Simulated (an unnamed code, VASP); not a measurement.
## Two plane-wave programs on GaAs

File POSCAR:

```
GaAs
1.0
    0.0000000000      2.8330831910      2.8330831910
    2.8330831910      0.0000000000      2.8330831910
    2.8330831910      2.8330831910      0.0000000000
Ga As
1 1
Direct
    0.0000000000      0.0000000000      0.0000000000
    0.2500000000      0.2500000000      0.2500000000
```

INCAR.step1

```
SYSTEM = GaAs
PREC = Accurate
ENCUT = 560
ISMEAR = -1
SIGMA = 0.05
LREAL = .FALSE.
LASPH = .TRUE.
NELM = 120
NBANDS = 21
GGA = PE
ALGO = Normal
EDIFF = 1E-5
LWAVE = .TRUE.
LCHARG = .FALSE.
GGA_COMPAT = .FALSE.
```

File INCAR.step2:

```
SYSTEM = GaAs
PREC = Accurate
ENCUT = 560
EDIFF = 1E-6
ISMEAR = -1
SIGMA = 0.05
LREAL = .FALSE.
LASPH = .TRUE.
NELM = 120
ALGO = Normal
ISIF = 2
LWAVE = .FALSE.
LCHARG = .FALSE.
METAGGA = R2SCAN
LMIXTAU = .TRUE.
NBANDS = 21
ISTART = 1
GGA_COMPAT = .FALSE.
```

KPOINTS

```
regular mesh
0
G
  6 6 6
  0 0 0
```

Input for the unnamed code:

```yaml
crystal:
  lattice:
    - [0.0, 2.833083191, 2.833083191]
    - [2.833083191, 0.0, 2.833083191]
    - [2.833083191, 2.833083191, 0.0]
  atoms:
    - { symbol: Ga, position: [0.0, 0.0, 0.0] }
    - { symbol: As, position: [0.25, 0.25, 0.25] }
kpoints:
  mp_grid: { grid: [6, 6, 6] }
hamiltonian:
  xc: r2scan
scf:
  occupations: { method: fermi_dirac, width: 0.05 }
  n_extra_bands: 4
output:
  forces: true
  stress: true
  eigenvalues: true
```

Alike in both runs: task single point; functional r2SCAN; k mesh 6 × 6 × 6; occupations fermi-dirac, width 0.05 eV; no spin polarisation.

|  | VASP | unnamed code |
| --- | --- | --- |
| version | VASP 6.6.1 | unnamed code |
| potentials or method | VASP PAW PBE potentials, release 64 (Ga_d, As_d) | plane waves |
| plane-wave cutoff (eV) | 560 | 500 |
| valence electrons in the cell | 28 | 28 |

The unnamed code gave:

| Item | Value |
| --- | --- |
| pressure (GPa) | 0.0 |

Q: What did VASP give for the same quantities?

A: Pressure (GPa): 0.1.

VASP's potentials were made for PBE, not for r2SCAN.

How long it took:

- unnamed code: 2 s of wall time on 4 threads of an Arm Neoverse N1, started by `dft run input.yaml --threads 4 --pin off --max-ram 3686MiB --backend cpu --events-out ev --progress --plain --runs-dir out`.

Each time is that of a single run on a host shared with other jobs, which can slow it. A time includes anything else that the run computed. The unnamed code was a development build.
